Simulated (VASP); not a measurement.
# Ca26AuO27 (a cell with a defect) in VASP: electric field gradients with PBE

Aim: the electric field gradients of Ca26AuO27 (a cell with a defect) with PBE.

All numbers are computed with VASP 6.6.1; they aren't measurements. Logs are shortened: lines on timing, memory, paths and dates and some standing lists are left out, and cuts for length are marked.

### 1 The cell of the first run

The cell holds a defect, 54 atoms: a = 10.210 Å, b = 10.210 Å, c = 10.210 Å, α = 60.00°, β = 60.00°, γ = 60.00°.

### 2 Electric field gradients, PBE

Contents of INCAR:

```
SYSTEM = Ca26AuO27
ALGO     = Normal         ! electronic algorithm
EDIFF    = 1E-8           ! SCF threshold, eV
ENCUT    = 520            ! plane-wave cutoff, eV
GGA      = PE             ! functional
ISIF     = 2              ! what is computed and relaxed
ISMEAR   = -1             ! smearing method
LASPH    = .TRUE.         ! aspherical terms in the spheres
LCHARG   = .FALSE.        ! write CHGCAR
LEFG     = .TRUE.       
LREAL    = Auto         
LUSENCCL = .FALSE.      
LWAVE    = .FALSE.        ! write WAVECAR
NBANDS   = 250            ! bands
NELECT   = 432.0        
NELM     = 80             ! most SCF steps
PREC     = Accurate       ! precision mode
SIGMA    = 0.01           ! smearing width, eV
```

Contents of KPOINTS:

```
k-points
0
G
  2 2 2
  0 0 0
```

Contents of POSCAR:

```
Ca26AuO27
1.0
    0.0000000000      7.2195000000      7.2195000000
    7.2195000000      0.0000000000      7.2195000000
    7.2195000000      7.2195000000      0.0000000000
Au Ca O
1 26 27
Direct
    0.0000000000      0.0000000000      0.0000000000
    0.0000000000      0.0000000000      0.3333333333
    0.0000000000      0.0000000000      0.6666666667
    0.0000000000      0.3333333333      0.0000000000
    0.0000000000      0.3333333333      0.3333333333
    0.0000000000      0.3333333333      0.6666666667
    0.0000000000      0.6666666667      0.0000000000
    0.0000000000      0.6666666667      0.3333333333
    0.0000000000      0.6666666667      0.6666666667
    0.3333333333      0.0000000000      0.0000000000
    0.3333333333      0.0000000000      0.3333333333
    0.3333333333      0.0000000000      0.6666666667
    0.3333333333      0.3333333333      0.0000000000
    0.3333333333      0.3333333333      0.3333333333
    0.3333333333      0.3333333333      0.6666666667
    0.3333333333      0.6666666667      0.0000000000
    0.3333333333      0.6666666667      0.3333333333
    0.3333333333      0.6666666667      0.6666666667
    0.6666666667      0.0000000000      0.0000000000
    0.6666666667      0.0000000000      0.3333333333
    0.6666666667      0.0000000000      0.6666666667
    0.6666666667      0.3333333333      0.0000000000
    0.6666666667      0.3333333333      0.3333333333
    0.6666666667      0.3333333333      0.6666666667
    0.6666666667      0.6666666667      0.0000000000
    0.6666666667      0.6666666667      0.3333333333
    0.6666666667      0.6666666667      0.6666666667
    0.1666666667      0.1666666667      0.1666666667
    0.1666666667      0.1666666667      0.5000000000
    0.1666666667      0.1666666667      0.8333333333
    0.1666666667      0.5000000000      0.1666666667
    0.1666666667      0.5000000000      0.5000000000
    0.1666666667      0.5000000000      0.8333333333
    0.1666666667      0.8333333333      0.1666666667
    0.1666666667      0.8333333333      0.5000000000
    0.1666666667      0.8333333333      0.8333333333
    0.5000000000      0.1666666667      0.1666666667
    0.5000000000      0.1666666667      0.5000000000
    0.5000000000      0.1666666667      0.8333333333
    0.5000000000      0.5000000000      0.1666666667
    0.5000000000      0.5000000000      0.5000000000
    0.5000000000      0.5000000000      0.8333333333
    0.5000000000      0.8333333333      0.1666666667
    0.5000000000      0.8333333333      0.5000000000
    0.5000000000      0.8333333333      0.8333333333
    0.8333333333      0.1666666667      0.1666666667
    0.8333333333      0.1666666667      0.5000000000
    0.8333333333      0.1666666667      0.8333333333
    0.8333333333      0.5000000000      0.1666666667
    0.8333333333      0.5000000000      0.5000000000
    0.8333333333      0.5000000000      0.8333333333
    0.8333333333      0.8333333333      0.1666666667
    0.8333333333      0.8333333333      0.5000000000
    0.8333333333      0.8333333333      0.8333333333
```

Potentials or basis: VASP PAW PBE potentials, release 64 (Au, Ca_sv, O).

The run is started by

```bash
> cat potpaw_PBE.64/Au/POTCAR potpaw_PBE.64/Ca_sv/POTCAR potpaw_PBE.64/O/POTCAR > POTCAR
> mpirun -np 1 vasp_std > vasp.out
```

OUTCAR:

```text
SYSTEM = Ca26AuO27
   EDIFF = 1E-8
   ENCUT = 520
   GGA = PE
   ISIF = 2
   ISMEAR = -1
   LASPH = .TRUE.
   LREAL = Auto
   NELECT = 432.0
   NELM = 80
   PREC = Accurate

 ion  position               nearest neighbor table
   1  0.000  0.000  0.000-  30 2.41  34 2.41  36 2.41  46 2.41  48 2.41  52 2.41
   2  0.000  0.000  0.333-  34 2.41  46 2.41  35 2.41  28 2.41  47 2.41  53 2.41
   3  0.000  0.000  0.667-  36 2.41  48 2.41  29 2.41  47 2.41  35 2.41  54 2.41
   4  0.000  0.333  0.000-  30 2.41  46 2.41  33 2.41  28 2.41  49 2.41  51 2.41
   5  0.000  0.333  0.333-  28 2.41  47 2.41  49 2.41  29 2.41  31 2.41  50 2.41
   6  0.000  0.333  0.667-  29 2.41  30 2.41  48 2.41  51 2.41  50 2.41  32 2.41
[... 46 lines left out ...]
  53  0.833  0.833  0.500-  27 2.41  20 2.41   8 2.41   2 2.41  21 2.41   9 2.41
  54  0.833  0.833  0.833-   9 2.41  21 2.41  25 2.41  19 2.41   7 2.41   3 2.41

  LATTYP: Found a face centered cubic cell.
 ALAT       =    14.4390000000

  Lattice vectors:

 A1 = (   0.0000000000,   7.2195000000,   7.2195000000)
 A2 = (   7.2195000000,   0.0000000000,   7.2195000000)
 A3 = (   7.2195000000,   7.2195000000,   0.0000000000)

Analysis of symmetry for initial positions (statically):
=====================================================================
 Subroutine PRICEL returns:
 Original cell was already a primitive cell.

 Routine SETGRP: Setting up the symmetry group for a
 face centered cubic supercell.

 Subroutine GETGRP returns: Found 48 space group operations
 (whereof 48 operations were pure point group operations)
 out of a pool of 48 trial point group operations.

The static configuration has the point symmetry O_h .

Analysis of symmetry for dynamics (positions and initial velocities):
=====================================================================
 Subroutine PRICEL returns:
 Original cell was already a primitive cell.

 Routine SETGRP: Setting up the symmetry group for a
 face centered cubic supercell.

 Subroutine GETGRP returns: Found 48 space group operations
 (whereof 48 operations were pure point group operations)
 out of a pool of 48 trial point group operations.

The dynamic configuration has the point symmetry O_h .

 Subroutine INISYM returns: Found 48 space group operations
 (whereof 48 operations are pure point group operations),
 and found     1 'primitive' translations

----------------------------------------------------------------------------------------

                                     Primitive cell

  volume of cell :     752.5777

  direct lattice vectors                    reciprocal lattice vectors
     0.000000000  7.219500000  7.219500000    -0.069256874  0.069256874  0.069256874
     7.219500000  0.000000000  7.219500000     0.069256874 -0.069256874  0.069256874
     7.219500000  7.219500000  0.000000000     0.069256874  0.069256874 -0.069256874

  length of vectors
    10.209914814 10.209914814 10.209914814     0.119956424  0.119956424  0.119956424

  position of ions in fractional coordinates (direct lattice)
     0.000000000  0.000000000  0.000000000
     0.000000000  0.000000000  0.333333333
     0.000000000  0.000000000  0.666666667
     0.000000000  0.333333333  0.000000000
     0.000000000  0.333333333  0.333333333
     0.000000000  0.333333333  0.666666667
[... 46 lines left out ...]
     0.833333333  0.833333333  0.500000000
     0.833333333  0.833333333  0.833333333

  ion indices of the primitive-cell ions
   primitive index   ion index
                 1           1
                 2           2
                 3           3
                 4           4
                 5           5
                 6           6
[... 46 lines left out ...]
                53          53
                54          54

[... 63 lines left out ...]
   EFERMI =   0.00;   METHOD = LEGACY
   ISMEAR =    -1;   SIGMA  =   0.01  broadening in eV -4-tet -1-fermi 0-gaus
   EFERMI_NEDOS =   21; number of points for ismear=-14 and -15
   IALGO  =     38    algorithm
   IMIX   =      4    mixing-type and parameters
     AMIX     =   0.40;   BMIX     =  1.00
     AMIX_MAG =   1.60;   BMIX_MAG =  1.00
  volume/ion in A,a.u.               =      13.94        94.05
  Fermi-wavevector in a.u.,A,eV,Ry     =   1.360564  2.571093 25.186211  1.851134
  Thomas-Fermi vector in A             =   2.487215
   LORBIT       =      0    0 simple, 1 ext, 2 COOP (PROOUT), +10 PAW based schemes
   GGA     = PE    functional components
   LHFCALC =     F    Hartree Fock is set to
   AEXX    =    0.0000 exact exchange contribution
   IVDW    =     0    specifies the selected vdW correction
   LEPSILON=     F    determine dielectric tensor
   LRPA    =     F    only Hartree local field effects (RPA)
 non-spin polarized calculation
  energy-cutoff  :      520.00
  volume of cell :      752.58
 maximum number of plane-waves:     20276
 NGX is ok and might be reduce to    80

 number of electron     432.0000006 magnetization

 Free energy of the ion-electron system (eV)
  ---------------------------------------------------
  ext. energy  EPLUGINS =         0.00000000
  ---------------------------------------------------
  free energy    TOTEN  =      -343.05894298 eV

  energy without entropy =     -343.05095530  energy(sigma->0) =     -343.05494914

 E-fermi :   2.8120     XC(G=0): -10.4783

 val. band max:        2.7923721605   @ k =   0.5000   0.5000   0.0000
 cond. band min:       2.8402557477   @ k =   0.5000   0.0000   0.0000
 fundamental gap:      0.0478835872
 Fermi energy:         2.8120486342

 k-point     1 :       0.0000    0.0000    0.0000
  band No.  band energies     occupation
      1     -35.2724      2.00000
      2     -35.2311      2.00000
      3     -35.2311      2.00000
      4     -35.2311      2.00000
      5     -35.2130      2.00000
      6     -35.2130      2.00000
[... 682 lines left out ...]
    227       7.8672      0.00000
    228       7.8780      0.00000
 [bands above 228 left out]

------------------------ aborting loop because EDIFF is reached ----------------------------------------

  FORCE on cell =-STRESS in cart. coord.  units (eV):
  Direction    XX          YY          ZZ          XY          YZ          ZX
  --------------------------------------------------------------------------------------
  -------------------------------------------------------------------------------------
  Total       -0.6934306     -0.6934306     -0.6934306      0.0000000     -0.0000000      0.0000000
  in kB       -1.4762578     -1.4762578     -1.4762578      0.0000000     -0.0000000      0.0000000
  external PRESSURE =      -1.4762578 kB  Pullay stress =       0.0000000 kB

 VOLUME and BASIS-vectors are now :
 -----------------------------------------------------------------------------
  energy-cutoff  :      520.00
  volume of cell :      752.58
      direct lattice vectors                 reciprocal lattice vectors
     0.000000000  7.219500000  7.219500000    -0.069256874  0.069256874  0.069256874
     7.219500000  0.000000000  7.219500000     0.069256874 -0.069256874  0.069256874
     7.219500000  7.219500000  0.000000000     0.069256874  0.069256874 -0.069256874

 POSITION                                       TOTAL-FORCE (eV/Angst)
 -----------------------------------------------------------------------------------
      0.00000      0.00000      0.00000        -0.000000      0.000000      0.000000
      2.40650      2.40650      0.00000         0.056607      0.056607      0.000000
      4.81300      4.81300      0.00000        -0.056607     -0.056607      0.000000
      2.40650      0.00000      2.40650         0.056607      0.000000      0.056607
      4.81300      2.40650      2.40650        -0.046785      0.046785      0.046785
      7.21950      4.81300      2.40650        -0.000000     -0.056607      0.056607
[... 46 lines left out ...]
      9.62600      9.62600     12.03250        -0.085885     -0.085885      0.085885
     12.03250     12.03250     12.03250         0.085885      0.085885      0.085885
 -----------------------------------------------------------------------------------
    total drift:                               -0.000000     -0.000000      0.000000

  FREE ENERGIE OF THE ION-ELECTRON SYSTEM (eV)
  ---------------------------------------------------
  free  energy   TOTEN  =      -343.0589429788 eV

  energy  without entropy=     -343.0509553017  energy(sigma->0) =     -343.05494914

 Electric field gradients (V/A^2)
---------------------------------------------------------------------
 ion       V_xx      V_yy      V_zz      V_xy      V_xz      V_yz
---------------------------------------------------------------------
   1       0.000     0.000     0.000     0.000     0.000     0.000
   2       2.225     2.225    -4.450    -1.223    -0.000    -0.000
   3       2.225     2.225    -4.450    -1.223    -0.000    -0.000
   4       2.225    -4.450     2.225    -0.000    -1.223    -0.000
   5       0.000    -0.000    -0.000    -0.002    -0.002     0.001
   6      -4.449     2.224     2.224    -0.001    -0.001     1.222
[... 46 lines left out ...]
  53      -0.000    -0.000     0.001     0.091    -0.092    -0.092
  54      -0.000    -0.000    -0.000     0.090     0.090     0.090
---------------------------------------------------------------------

 Electric field gradients after diagonalization (V/A^2)
 (convention: |V_zz| > |V_xx| > |V_yy|)
----------------------------------------------------------------------
 ion       V_xx      V_yy      V_zz     asymmetry (V_yy - V_xx)/ V_zz
----------------------------------------------------------------------
   1      -0.000    -0.000     0.000       0.000
   2       3.448     1.002    -4.450       0.550
   3       3.448     1.002    -4.450       0.550
   4       3.448     1.002    -4.450       0.550
   5      -0.002    -0.001     0.003       0.155
   6       3.447     1.002    -4.449       0.549
[... 46 lines left out ...]
  53      -0.092    -0.091     0.183       0.003
  54      -0.090    -0.090     0.181       0.000
----------------------------------------------------------------------

           NMR quadrupolar parameters

 Cq : quadrupolar parameter    Cq=e*Q*V_zz/h
 eta: asymmetry parameters     (V_yy - V_xx)/ V_zz
 Q  : nuclear electric quadrupole moment in mb (millibarn)
----------------------------------------------------------------------
 ion       Cq(MHz)       eta       Q (mb)
----------------------------------------------------------------------
   1       0.000       0.000       1.000
   2      -0.011       0.550       1.000
   3      -0.011       0.550       1.000
   4      -0.011       0.550       1.000
   5       0.000       0.155       1.000
   6      -0.011       0.549       1.000
[... 46 lines left out ...]
  53       0.000       0.003       1.000
  54       0.000       0.000       1.000
----------------------------------------------------------------------
```

Wall time 4.5 min (1 × NVIDIA H100 80GB with 1 thread of AMD EPYC 7R13 (Zen 3), shared host); peak memory 1.9 GiB.

What came out:

```
Free energy                             : -343.0589 eV
Largest force                           : 0.200 eV/Å
Largest electric field gradient by atom : Au -0.0; Ca -4.5, +0.0, -4.4, +16.5 (each value once); O +0.2, +106.1, +3.8, -0.0 (each value once) V/Å²
```

Forces on the atoms (eV/Å):
```
Au   0.000  0.000  0.000
Ca   0.057  0.057  0.000
Ca  -0.057 -0.057  0.000
Ca   0.057  0.000  0.057
Ca  -0.047  0.047  0.047
Ca   0.000 -0.057  0.057
Ca  -0.057  0.000 -0.057
Ca   0.000  0.057 -0.057
Ca   0.047 -0.047 -0.047
Ca   0.000  0.057  0.057
Ca   0.047 -0.047  0.047
Ca  -0.057  0.000  0.057
Ca   0.047  0.047 -0.047
Ca  -0.047 -0.047 -0.047
Ca   0.000  0.000  0.184
Ca  -0.057  0.057  0.000
Ca   0.000  0.184  0.000
Ca  -0.184  0.000  0.000
Ca   0.000 -0.057 -0.057
Ca   0.057  0.000 -0.057
Ca  -0.047  0.047 -0.047
Ca   0.057 -0.057  0.000
Ca   0.184  0.000  0.000
Ca   0.000 -0.184  0.000
Ca  -0.047 -0.047  0.047
Ca   0.000  0.000 -0.184
Ca   0.047  0.047  0.047
O   -0.086 -0.086 -0.086
O    0.086  0.086 -0.086
O    0.000  0.000 -0.200
O    0.086 -0.086  0.086
O    0.000  0.029  0.029
O   -0.029  0.000  0.029
O    0.000 -0.200  0.000
O   -0.029  0.029  0.000
O    0.200  0.000  0.000
O   -0.086  0.086  0.086
O    0.029  0.000  0.029
O    0.000 -0.029  0.029
O    0.029  0.029  0.000
O    0.000  0.000  0.000
O   -0.029 -0.029  0.000
O    0.000  0.029 -0.029
O   -0.029  0.000 -0.029
O    0.086 -0.086 -0.086
O   -0.200  0.000  0.000
O    0.029 -0.029  0.000
O    0.000  0.200  0.000
O    0.029  0.000 -0.029
O    0.000 -0.029 -0.029
O   -0.086  0.086 -0.086
O    0.000  0.000  0.200
O   -0.086 -0.086  0.086
O    0.086  0.086  0.086
```

Electric field gradients, principal values (V/Å²):
```csv
atom,least,middle,greatest (by size)
1 Au,0.000,0.000,0.000
2 Ca,1.002,3.448,-4.450
3 Ca,1.002,3.448,-4.450
4 Ca,1.002,3.448,-4.450
5 Ca,-0.001,-0.002,0.003
6 Ca,1.002,3.447,-4.449
7 Ca,1.002,3.448,-4.450
8 Ca,1.002,3.447,-4.449
9 Ca,-0.001,-0.002,0.003
10 Ca,1.002,3.448,-4.450
11 Ca,-0.001,-0.002,0.003
12 Ca,1.002,3.447,-4.449
13 Ca,-0.001,-0.002,0.003
14 Ca,-0.001,-0.001,0.002
15 Ca,-8.229,-8.230,16.459
16 Ca,1.002,3.447,-4.449
17 Ca,-8.229,-8.230,16.459
18 Ca,-8.229,-8.230,16.459
19 Ca,1.002,3.448,-4.450
20 Ca,1.002,3.447,-4.449
21 Ca,-0.001,-0.002,0.003
22 Ca,1.002,3.447,-4.449
23 Ca,-8.229,-8.230,16.459
24 Ca,-8.229,-8.230,16.459
25 Ca,-0.001,-0.002,0.003
26 Ca,-8.229,-8.230,16.459
27 Ca,-0.001,-0.001,0.002
28 O,-0.090,-0.090,0.181
29 O,-0.091,-0.092,0.183
30 O,-53.028,-53.029,106.056
31 O,-0.091,-0.092,0.183
32 O,-0.537,-3.292,3.828
33 O,-0.536,-3.290,3.826
34 O,-53.028,-53.029,106.056
35 O,-0.536,-3.290,3.826
36 O,-53.028,-53.029,106.056
37 O,-0.091,-0.092,0.183
38 O,-0.537,-3.292,3.828
39 O,-0.536,-3.290,3.826
40 O,-0.537,-3.292,3.828
41 O,0.002,0.002,-0.003
42 O,-0.537,-3.292,3.828
43 O,-0.536,-3.290,3.826
44 O,-0.537,-3.292,3.828
45 O,-0.091,-0.092,0.183
46 O,-53.028,-53.029,106.056
47 O,-0.536,-3.290,3.826
48 O,-53.028,-53.029,106.056
49 O,-0.536,-3.290,3.826
50 O,-0.537,-3.292,3.828
51 O,-0.091,-0.092,0.183
52 O,-53.028,-53.029,106.056
53 O,-0.091,-0.092,0.183
54 O,-0.090,-0.090,0.181
```

Caveat: the k points lie up to 0.38 Å⁻¹ apart; the cell carries a net charge on a neutralising background, which shifts energy and pressure; the cell is charged against a uniform background, so pressure and absolute levels hang on convention; without QUAD_EFG the Cq values of the log hold for a quadrupole moment of 1 mb, not for the nuclei; spin-orbit coupling is left out, which moves the levels of the heavy elements.
